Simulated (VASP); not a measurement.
# CaH3 (Pm-3m) in VASP: further runs

Runs on CaH3. Level: PBE. Tasks: single point, relaxation of cell and atoms.

All numbers are computed with VASP 6.6.1; they aren't measurements. Logs are shortened: lines on timing, memory, paths and dates and some standing lists are left out, and cuts for length are marked.

### 1 The cell of the first run

Symmetry: Pm-3m, No. 221, cubic system. The conventional cell has a = 3.415 Å, b = 3.415 Å, c = 3.415 Å, α = 90.00°, β = 90.00°, γ = 90.00°. Within 3.2 Å of Ca (site symmetry m-3m) lie 12 H at 2.41 Å. Within 3.2 Å of H (site symmetry 4/mmm) lie 4 Ca at 2.41 Å and 8 H at 2.41 Å.

### 2 Single point, PBE

The input, INCAR:

```
ALGO     = Normal         # electronic algorithm
EDIFF    = 1E-6           # SCF threshold, eV
ENCUT    = 500            # plane-wave cutoff, eV
GGA      = PE             # functional
GGA_COMPAT= False        
ISIF     = 2              # what is computed and relaxed
ISMEAR   = 0              # smearing method
LASPH    = True           # aspherical terms in the spheres
LCHARG   = False          # write CHGCAR
LREAL    = False          # projectors in reciprocal space
LWAVE    = False          # write WAVECAR
NBANDS   = 14             # bands
NELM     = 120            # most SCF steps
PREC     = Accurate       # precision mode
SIGMA    = 0.1            # smearing width, eV
```

The input, KPOINTS:

```
k-points
0
Gamma
  6 6 6
```

The input, POSCAR:

```
CaH3
1.0
    3.4148449957      0.0000000000      0.0000000000
    0.0000000000      3.4148449957      0.0000000000
    0.0000000000      0.0000000000      3.4148449957
Ca H
1 3
Direct
    0.0000000000      0.0000000000      0.0000000000
    0.0000000000      0.5000000000      0.5000000000
    0.5000000000      0.0000000000      0.5000000000
    0.5000000000      0.5000000000      0.0000000000
```

Potentials or basis: VASP PAW PBE potentials, release 64 (Ca_sv, H).

Started as:

```sh
$ cat potpaw_PBE.64/Ca_sv/POTCAR potpaw_PBE.64/H/POTCAR > POTCAR
$ mpirun -np 1 vasp_std > vasp.out
```

OUTCAR:

```text
EDIFF = 1E-6
   ENCUT = 500
   GGA = PE
   ISIF = 2
   ISMEAR = 0
   LASPH = True
   LREAL = False
   NELM = 120
   PREC = Accurate

 ion  position               nearest neighbor table
   1  0.000  0.000  0.000-
   2  0.000  0.500  0.500-
   3  0.500  0.000  0.500-
   4  0.500  0.500  0.000-

  LATTYP: Found a simple cubic cell.
 ALAT       =     3.4148449957

  Lattice vectors:

 A1 = (   3.4148449957,   0.0000000000,   0.0000000000)
 A2 = (   0.0000000000,   3.4148449957,   0.0000000000)
 A3 = (   0.0000000000,   0.0000000000,   3.4148449957)

Analysis of symmetry for initial positions (statically):
=====================================================================
 Subroutine PRICEL returns:
 Original cell was already a primitive cell.

 Routine SETGRP: Setting up the symmetry group for a
 simple cubic supercell.

 Subroutine GETGRP returns: Found 48 space group operations
 (whereof 48 operations were pure point group operations)
 out of a pool of 48 trial point group operations.

The static configuration has the point symmetry O_h .

Analysis of symmetry for dynamics (positions and initial velocities):
=====================================================================
 Subroutine PRICEL returns:
 Original cell was already a primitive cell.

 Routine SETGRP: Setting up the symmetry group for a
 simple cubic supercell.

 Subroutine GETGRP returns: Found 48 space group operations
 (whereof 48 operations were pure point group operations)
 out of a pool of 48 trial point group operations.

The dynamic configuration has the point symmetry O_h .

 Subroutine INISYM returns: Found 48 space group operations
 (whereof 48 operations are pure point group operations),
 and found     1 'primitive' translations

----------------------------------------------------------------------------------------

                                     Primitive cell

  volume of cell :      39.8211

  direct lattice vectors                    reciprocal lattice vectors
     3.414844996  0.000000000  0.000000000     0.292839060  0.000000000  0.000000000
     0.000000000  3.414844996  0.000000000     0.000000000  0.292839060  0.000000000
     0.000000000  0.000000000  3.414844996     0.000000000  0.000000000  0.292839060

  length of vectors
     3.414844996  3.414844996  3.414844996     0.292839060  0.292839060  0.292839060

  position of ions in fractional coordinates (direct lattice)
     0.000000000  0.000000000  0.000000000
     0.000000000  0.500000000  0.500000000
     0.500000000  0.000000000  0.500000000
     0.500000000  0.500000000  0.000000000

  ion indices of the primitive-cell ions
   primitive index   ion index
                 1           1
                 2           2
                 3           3
                 4           4

----------------------------------------------------------------------------------------

 KPOINTS: k-points

Automatic generation of k-mesh.
 Grid dimensions read from file:
 generate k-points for:    6    6    6

 Generating k-lattice:

  Cartesian coordinates                     Fractional coordinates (reciprocal lattice)
     0.048806510  0.000000000  0.000000000     0.166666667  0.000000000  0.000000000
     0.000000000  0.048806510  0.000000000     0.000000000  0.166666667  0.000000000
     0.000000000  0.000000000  0.048806510     0.000000000  0.000000000  0.166666667

  Length of vectors
     0.048806510  0.048806510  0.048806510

  Shift w.r.t. Gamma in fractional coordinates (k-lattice)
     0.000000000  0.000000000  0.000000000

 Subroutine IBZKPT returns following result:
 ===========================================

 Found     20 irreducible k-points:

 Following reciprocal coordinates:
            Coordinates               Weight
  0.000000  0.000000  0.000000      1.000000
  0.166667  0.000000  0.000000      6.000000
  0.333333  0.000000  0.000000      6.000000
  0.500000  0.000000  0.000000      3.000000
  0.166667  0.166667  0.000000     12.000000
  0.333333  0.166667  0.000000     24.000000
[... 12 lines left out ...]
  0.500000  0.500000  0.333333      6.000000
  0.500000  0.500000  0.500000      1.000000
   k-points           NKPTS =     20   k-points in BZ     NKDIM =     20   number of bands    NBANDS=     14
   number of dos      NEDOS =    301   number of ions     NIONS =      4
   total plane-waves  NPLWV =  21952
   dimension x,y,z NGX =    28 NGY =   28 NGZ =   28
   dimension x,y,z NGXF=    56 NGYF=   56 NGZF=   56
   ions per type =               1   3
   NGX,Y,Z   is equivalent  to a cutoff of  13.63, 13.63, 13.63 a.u.
   NGXF,Y,Z  is equivalent  to a cutoff of  27.26, 27.26, 27.26 a.u.
 SYSTEM =  unknown system
   PREC   = accura    normal or accurate (medium, high low for compatibility)
   ISTART =      0    job   : 0-new  1-cont  2-samecut
   ICHARG =      2    charge: 1-file 2-atom 10-const
   ISPIN  =      1    spin polarized calculation?
   LNONCOLLINEAR =      F non collinear calculations
   LSORBIT =      F    spin-orbit coupling
   LASPH  =      T    aspherical Exc in radial PAW
   ENCUT  =  500.0 eV  36.75 Ry    6.06 a.u.   6.23  6.23  6.23*2*pi/ulx,y,z
   NELM   =    120;   NELMIN=  2; NELMDL= -5     # of ELM steps
   EDIFF  = 0.1E-05   stopping-criterion for ELM
   LREAL  =      F    real-space projection
   EDIFFG = 0.1E-04   stopping-criterion for IOM
   NSW    =      0    number of steps for IOM
   IBRION =     -1    ionic relax: 0-MD 1-quasi-New 2-CG
   NFREE  =      0    steps in history (QN), initial steepest desc. (CG)
   ISIF   =      2    stress and relaxation
   ISYM   =      2    0-nonsym 1-usesym 2-fastsym
   POTIM  = 0.5000    time-step for ionic-motion
   TEBEG  =    0.0;   TEEND  =   0.0 temperature during run
   PSTRESS=    0.0 pullay stress
   NELECT =      13.0000    total number of electrons
   NUPDOWN=      -1.0000    fix difference up-down
   EMIN   =  10.00;   EMAX   =-10.00  energy-range for DOS
   EFERMI =   0.00;   METHOD = LEGACY
   ISMEAR =     0;   SIGMA  =   0.10  broadening in eV -4-tet -1-fermi 0-gaus
   EFERMI_NEDOS =   21; number of points for ismear=-14 and -15
   IALGO  =     38    algorithm
   IMIX   =      4    mixing-type and parameters
     AMIX     =   0.40;   BMIX     =  1.00
     AMIX_MAG =   1.60;   BMIX_MAG =  1.00
  volume/ion in A,a.u.               =       9.96        67.18
  Fermi-wavevector in a.u.,A,eV,Ry     =   1.127245  2.130184 17.288666  1.270681
  Thomas-Fermi vector in A             =   2.263930
   LORBIT       =      0    0 simple, 1 ext, 2 COOP (PROOUT), +10 PAW based schemes
   GGA     = PE    functional components
   LHFCALC =     F    Hartree Fock is set to
   AEXX    =    0.0000 exact exchange contribution
   IVDW    =     0    specifies the selected vdW correction
   LEPSILON=     F    determine dielectric tensor
   LRPA    =     F    only Hartree local field effects (RPA)
 non-spin polarized calculation
 Gauss-broadening in eV      SIGMA  =   0.10
  energy-cutoff  :      500.00
  volume of cell :       39.82
 maximum number of plane-waves:      1064
 NGX is ok and might be reduce to    28
   NGX = 13   NGY = 13   NGZ = 13

 number of electron      13.0000001 magnetization

 Free energy of the ion-electron system (eV)
  ---------------------------------------------------
  ext. energy  EPLUGINS =         0.00000000
  ---------------------------------------------------
  free energy    TOTEN  =       -11.54390667 eV

  energy without entropy =      -11.53950573  energy(sigma->0) =      -11.54170620

 E-fermi :   0.5255     XC(G=0):  -9.2461

 val. band max:        0.5127437972   @ k =   0.1667   0.1667   0.1667
 cond. band min:       0.7067542782   @ k =   0.0000   0.0000   0.0000
 fundamental gap:      0.1940104811
 Fermi energy:         0.5254721748

 k-point     1 :       0.0000    0.0000    0.0000
  band No.  band energies     occupation
      1     -38.5126      2.00000
      2     -19.4081      2.00000
      3     -19.4081      2.00000
      4     -19.4081      2.00000
      5      -5.5439      2.00000
      6       0.7068      0.01036
      7       0.7068      0.01036
      8       7.6746      0.00000
      9       7.6746      0.00000
     10       7.6746      0.00000
     11       8.0047      0.00000
     12       8.0047      0.00000
     13      10.2772      0.00000
     14      10.2772      0.00000

 k-point     2 :       0.1667    0.0000    0.0000
  band No.  band energies     occupation
      1     -38.5054      2.00000
      2     -19.4953      2.00000
      3     -19.4008      2.00000
      4     -19.4008      2.00000
      5      -5.1674      2.00000
      6       0.3208      1.99621
      7       0.9938      0.00000
      8       6.9893      0.00000
      9       6.9893      0.00000
     10       7.1780      0.00000
     11       7.7122      0.00000
     12       7.7881      0.00000
     13      10.2405      0.00000
     14      11.2242      0.00000

 k-point     3 :       0.3333    0.0000    0.0000
  band No.  band energies     occupation
      1     -38.4908      2.00000
      2     -19.6649      2.00000
      3     -19.3864      2.00000
      4     -19.3864      2.00000
      5      -4.1296      2.00000
      6      -0.9022      2.00000
      7       1.8019      0.00000
      8       5.4789      0.00000
      9       6.1278      0.00000
     10       6.1278      0.00000
     11       7.7891      0.00000
     12       8.1298      0.00000
     13      10.6447      0.00000
     14      12.9056      0.00000
[... 256 lines left out ...]
 k-point    19 :       0.5000    0.5000    0.3333
  band No.  band energies     occupation
      1     -38.4362      2.00000
      2     -19.6439      2.00000
      3     -19.6439      2.00000
      4     -19.5617      2.00000
      5      -1.3902      2.00000
      6      -1.0126      2.00000
      7      -1.0126      2.00000
      8       5.9011      0.00000
      9       7.2323      0.00000
     10       7.2323      0.00000
     11       7.7942      0.00000
     12       8.6160      0.00000
     13       9.7854      0.00000
     14       9.8580      0.00000

 k-point    20 :       0.5000    0.5000    0.5000
  band No.  band energies     occupation
      1     -38.4296      2.00000
      2     -19.6299      2.00000
      3     -19.6299      2.00000
      4     -19.6299      2.00000
      5      -1.1664      2.00000
      6      -1.1664      2.00000
      7      -1.1664      2.00000
      8       6.9322      0.00000
      9       7.7816      0.00000
     10       7.7816      0.00000
     11       7.7816      0.00000
     12       8.6448      0.00000
     13       8.6448      0.00000
     14       9.8038      0.00000

------------------------ aborting loop because EDIFF is reached ----------------------------------------

  FORCE on cell =-STRESS in cart. coord.  units (eV):
  Direction    XX          YY          ZZ          XY          YZ          ZX
  --------------------------------------------------------------------------------------
  -------------------------------------------------------------------------------------
  Total       -0.0528008     -0.0528008     -0.0528008     -0.0000000     -0.0000000      0.0000000
  in kB       -2.1244075     -2.1244075     -2.1244075     -0.0000000     -0.0000000      0.0000000
  external PRESSURE =      -2.1244075 kB  Pullay stress =       0.0000000 kB

 VOLUME and BASIS-vectors are now :
 -----------------------------------------------------------------------------
  energy-cutoff  :      500.00
  volume of cell :       39.82
      direct lattice vectors                 reciprocal lattice vectors
     3.414844996  0.000000000  0.000000000     0.292839060  0.000000000  0.000000000
     0.000000000  3.414844996  0.000000000     0.000000000  0.292839060  0.000000000
     0.000000000  0.000000000  3.414844996     0.000000000  0.000000000  0.292839060

 POSITION                                       TOTAL-FORCE (eV/Angst)
 -----------------------------------------------------------------------------------
      0.00000      0.00000      0.00000         0.000000      0.000000      0.000000
      0.00000      1.70742      1.70742         0.000000      0.000000      0.000000
      1.70742      0.00000      1.70742         0.000000      0.000000      0.000000
      1.70742      1.70742      0.00000         0.000000      0.000000      0.000000
 -----------------------------------------------------------------------------------
    total drift:                               -0.000000     -0.000000     -0.000000

  FREE ENERGIE OF THE ION-ELECTRON SYSTEM (eV)
  ---------------------------------------------------
  free  energy   TOTEN  =       -11.5439066740 eV

  energy  without entropy=      -11.5395057298  energy(sigma->0) =      -11.54170620
```

Run time: 17 s. Hardware: 1 thread of Intel Xeon 8259CL, shared host; peak memory 0.16 GiB.

Results:

```yaml
Free_energy: -11.5439 eV
Pressure: -0.2 GPa
```

Levels at points of the mesh, in eV from the Fermi level:
```
           k point  band 3  band 4  band 5  band 6  band 7  band 8  band 9  band 10  band 11  band 12
(0.00, 0.00, 0.00)  -19.93  -19.93   -6.07    0.18    0.18    7.15    7.15     7.15     7.48     7.48
(0.50, 0.00, 0.00)  -19.90  -19.90   -3.41   -2.82    2.06    3.79    5.27     5.27     7.30     8.11
(0.50, 0.50, 0.00)  -20.21  -19.88   -2.47   -1.04   -1.04    3.00    5.76     5.76     8.01     9.20
(0.50, 0.50, 0.50)  -20.16  -20.16   -1.69   -1.69   -1.69    6.41    7.26     7.26     7.26     8.12
```

### 3 Relaxation of cell and atoms, PBE

This run uses another cell than the first one, of 11.34 Å³/atom, 1.139 times its volume.

The input, INCAR:

```
  ALGO = Normal
  EDIFF = 1E-7
  EDIFFG = -0.04
  ENCUT = 500
  GGA = PE
  GGA_COMPAT = False
  IBRION = 2
  ISIF = 3
  ISMEAR = 0
  LASPH = True
  LCHARG = False
  LREAL = False
  LWAVE = False
  NELM = 120
  NELMIN = 4
  NSW = 90
  PREC = Accurate
  SIGMA = 0.1
```

KPOINTS is that of step 2.

The input, POSCAR:

```
CaH3
1.0
    3.5666516038      0.0000000000      0.0000000000
    0.0000000000      3.5666516038      0.0000000000
    0.0000000000      0.0000000000      3.5666516038
Ca H
1 3
Direct
    0.0000000000      0.0000000000      0.0000000000
    0.0000000000      0.5000000000      0.5000000000
    0.5000000000      0.0000000000      0.5000000000
    0.5000000000      0.5000000000      0.0000000000
```

Potentials or basis: VASP PAW PBE potentials, release 64 (Ca_sv, H).

Started as:

```sh
$ cat potpaw_PBE.64/Ca_sv/POTCAR potpaw_PBE.64/H/POTCAR > POTCAR
$ mpirun -np 1 vasp_std > vasp.out
```

Wall time 42 s (1 thread of Intel Xeon 8259CL, shared host); peak memory 0.16 GiB.

The run converged. Its results:

```yaml
Free_energy: -11.5482 eV
Relaxed_volume: 10.06 Å³/atom
Relaxed_cell: a = 3.427 Å, b = 3.427 Å, c = 3.427 Å, α = 90.00°, β = 90.00°, γ = 90.00°
Space_group_after_relaxing_to_0.05_Å: Pm-3m (No. 221)
Energy_gained_by_relaxing: 25.3 meV/atom
Ionic_steps: 3
Pressure_after_relaxing: -0.6 GPa
```

The path:
```
step  energy change (eV)  largest force (eV/Å)  pressure (GPa)  volume (Å³)
   1              0.0000                0.0000           -5.24        45.37
   2             -0.0653                0.0000           -3.42        42.98
   3             -0.1012                0.0000           -0.62        40.23
```

Final structure:
```yaml
crystal:
  lattice:
    - [3.42656, 0.00000, 0.00000]
    - [0.00000, 3.42656, 0.00000]
    - [0.00000, 0.00000, 3.42656]
  atoms:
    - { symbol: Ca, position: [0.00000, 0.00000, 0.00000] }
    - { symbol: H, position: [0.00000, 0.50000, 0.50000] }
    - { symbol: H, position: [0.50000, 0.00000, 0.50000] }
    - { symbol: H, position: [0.50000, 0.50000, 0.00000] }
```

Levels at points of the mesh, in eV from the Fermi level:
| k point | band 4 | band 5 | band 6 | band 7 | band 8 | band 9 | band 10 |
| --- | --- | --- | --- | --- | --- | --- | --- |
| (0.00, 0.00, 0.00) | -19.97 | -6.03 | 0.19 | 0.19 | 7.10 | 7.10 | 7.10 |
| (0.50, 0.00, 0.00) | -19.94 | -3.40 | -2.80 | 2.04 | 3.78 | 5.25 | 5.25 |
| (0.50, 0.50, 0.00) | -19.91 | -2.44 | -1.05 | -1.05 | 2.98 | 5.73 | 5.73 |
| (0.50, 0.50, 0.50) | -20.18 | -1.67 | -1.67 | -1.67 | 6.40 | 7.19 | 7.19 |
